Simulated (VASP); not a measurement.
Set up this calculation in VASP 6.6.1, as the native input.

- Task: single point
- Functional: PBE
- Potentials or basis: VASP PAW PBE potentials, release 64 (Ga_d, P)
- Cutoff: 500 eV
- k mesh: 10 × 10 × 10
- Occupations: gaussian, width 0.02 eV
- Spin: no spin polarisation
- Dipole correction: no
- Further INCAR settings: ALGO = Normal; EDIFF = 1e-06; NBANDS = 16

The structure of GaP lies in POSCAR:

```
GaP
1.0
    0.0000000000      2.7530176995      2.7530176995
    2.7530176995      0.0000000000      2.7530176995
    2.7530176995      2.7530176995      0.0000000000
Ga P
1 1
Direct
    0.0000000000      0.0000000000      0.0000000000
    0.2500000000      0.2500000000      0.2500000000
```

One way to write it, as run:

INCAR

```
PREC = Accurate ; ENCUT = 500
EDIFF = 1E-6 ; ISMEAR = 0
SIGMA = 0.02 ; LREAL = F
LASPH = T ; NELM = 120
ALGO = Normal ; ISIF = 2
LWAVE = F ; LCHARG = F
GGA = PE ; NBANDS = 16
GGA_COMPAT = F
```

KPOINTS

```
regular mesh
0
Gamma
  10 10 10
```

Potentials or basis: VASP PAW PBE potentials, release 64 (Ga_d, P).

Command:

```sh
$ cat potpaw_PBE.64/Ga_d/POTCAR potpaw_PBE.64/P/POTCAR > POTCAR
$ mpirun -np 1 vasp_std > vasp.out
```

Results of the run:

```yaml
Pressure: -0.1 GPa
Band_gap_on_the_k_mesh: 1.58 eV
```

It took 17 s on 1 thread of Intel Xeon 8481C, with other jobs on the host, peak memory 0.17 GiB.
